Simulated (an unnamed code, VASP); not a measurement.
SnGe7: VASP beside the unnamed code

```
CELL_PARAMETERS angstrom
4.15470 0.00000 0.00000
0.00000 4.15470 0.00000
0.00000 0.00000 11.77468
ATOMIC_POSITIONS crystal
Sn 0.00000 0.00000 0.00000
Ge 0.50000 0.50000 0.74149
Ge 0.00000 0.50000 0.62065
Ge 0.50000 0.50000 0.25851
Ge 0.50000 0.00000 0.37935
Ge 0.50000 0.00000 0.86155
Ge 0.00000 0.50000 0.13845
Ge 0.00000 0.00000 0.50000
```

Alike in both runs: task single point; functional r2SCAN; k mesh 8 × 8 × 4; occupations gaussian, width 0.1 eV; no spin polarisation.

|  | VASP | unnamed code |
| --- | --- | --- |
| version | VASP 6.6.1 | unnamed code |
| potentials or method | VASP PAW PBE potentials, release 64 (Sn_d, Ge_d) | scalar-relativistic, plane waves, PAW |
| plane-wave cutoff (eV) | 520 | 500 |
| valence electrons in the cell | 112 | 112 |

VASP gave:

* gap on the k mesh at the Fermi level (eV): none
* pressure (GPa): -2.6
* rms of the force components (eV/Å): 0.007

**Question.** Estimate the unnamed code's values.

**Answer.** gap on the k mesh at the Fermi level (eV): none; pressure (GPa): -2.6; rms of the force components (eV/Å): 0.006.

VASP's potentials were made for PBE, not for r2SCAN. Atom by atom the forces differ by 0.002 eV/Å (rms over components). A gap of «none» marks a metal or a gap that the smearing closes.

Time and hardware:

|  | VASP | unnamed code |
| --- | --- | --- |
| wall time | not given | 7.2 min |
| run on | 1 core | 1 thread |
| processor | virtual AMD Turin | Intel Xeon at 2.7 GHz |
| launch command | `mpirun -np 1 vasp_std > vasp.out` | `dft run input.yaml --threads 1 --pin off --max-ram 2560MiB --backend cpu --events-out ev --progress --plain --runs-dir out` |

Each run was timed once on a host shared with other jobs, which can slow it. A time includes anything else that the run computed. The unnamed code was a development build.
